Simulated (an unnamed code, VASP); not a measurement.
# TePb in VASP and in the unnamed code

The input POSCAR:

```
TePb
1.0
    0.0000000000      3.2310000000      3.2310000000
    3.2310000000      0.0000000000      3.2310000000
    3.2310000000      3.2310000000      0.0000000000
Pb Te
1 1
Direct
    0.0000000000      0.0000000000      0.0000000000
    0.5000000000      0.5000000000      0.5000000000
```

Contents of INCAR.step1:

```
PREC = Accurate ; ENCUT = 520
EDIFF = 1E-5 ; ISMEAR = -1
SIGMA = 0.05 ; LREAL = False
LASPH = True ; NELM = 60
ALGO = Normal ; ISIF = 2
LWAVE = True ; LCHARG = False
NBANDS = 17 ; GGA = PE
KPAR = 2
```

INCAR.step2

```
PREC = Accurate ; ENCUT = 520
EDIFF = 1E-6 ; ISMEAR = -1
SIGMA = 0.05 ; LREAL = False
LASPH = True ; NELM = 60
ALGO = Normal ; ISIF = 2
LWAVE = False ; LCHARG = False
GGA = PE ; LHFCALC = True
AEXX = 0.25 ; PRECFOCK = Normal
NBANDS = 17 ; ISTART = 1
KPAR = 2
```

Contents of KPOINTS:

```
regular mesh
0
Gamma
  6 6 6
```

File input.yaml:

```yaml
crystal:
  lattice:
    - [0.0, 3.231, 3.231]
    - [3.231, 0.0, 3.231]
    - [3.231, 3.231, 0.0]
  atoms:
    - { symbol: Pb, position: [0.0, 0.0, 0.0] }
    - { symbol: Te, position: [0.5, 0.5, 0.5] }
kpoints:
  mp_grid: { grid: [6, 6, 6] }
scf:
  occupations: { method: fermi_dirac, width: 0.05 }
hamiltonian:
  xc: pbe0
  pseudopotentials: { kind: all_electron, datasets: crystal }
output:
  forces: true
  stress: true
```

Alike in both runs: task single point; functional PBE0; k mesh 6 × 6 × 6; occupations fermi-dirac, width 0.05 eV; no spin polarisation.

|  | VASP | unnamed code |
| --- | --- | --- |
| version | VASP 6.6.1 | unnamed code |
| potentials or method | VASP PAW PBE potentials, release 64 (Pb_d, Te), cutoff 520 eV | all-electron PAW datasets made for the crystal |

|  | VASP | unnamed code | unnamed code less VASP |
| --- | --- | --- | --- |
| gap on the k mesh at the Fermi level (eV) | 1.65 | 1.65 | +0.002 |
| least direct gap on the mesh (eV) | 1.65 | 1.65 | +0.002 |
| pressure (GPa) | 1.0 | 1.2 | +0.28 |

The unnamed code ran all-electron here, and VASP with PAW potentials.

Neither program's run includes spin-orbit coupling.

How long it took:

|  | VASP | unnamed code |
| --- | --- | --- |
| wall time | not given | 101 s |
| run on | 2 cores (one MPI rank each) | 2 threads |
| processor | Intel Xeon Platinum 8488C (Sapphire Rapids) | Arm Neoverse V2 |
| launch command | `mpirun -np 2 vasp_std > vasp.out` | `dft run input.yaml --threads 2 --pin off --max-ram 8192MiB --backend cpu --events-out ev --progress --plain --runs-dir out` |

Each time is that of a single run on a shared host, so it is rough. A time includes anything else that the run computed. The unnamed code was a development build.
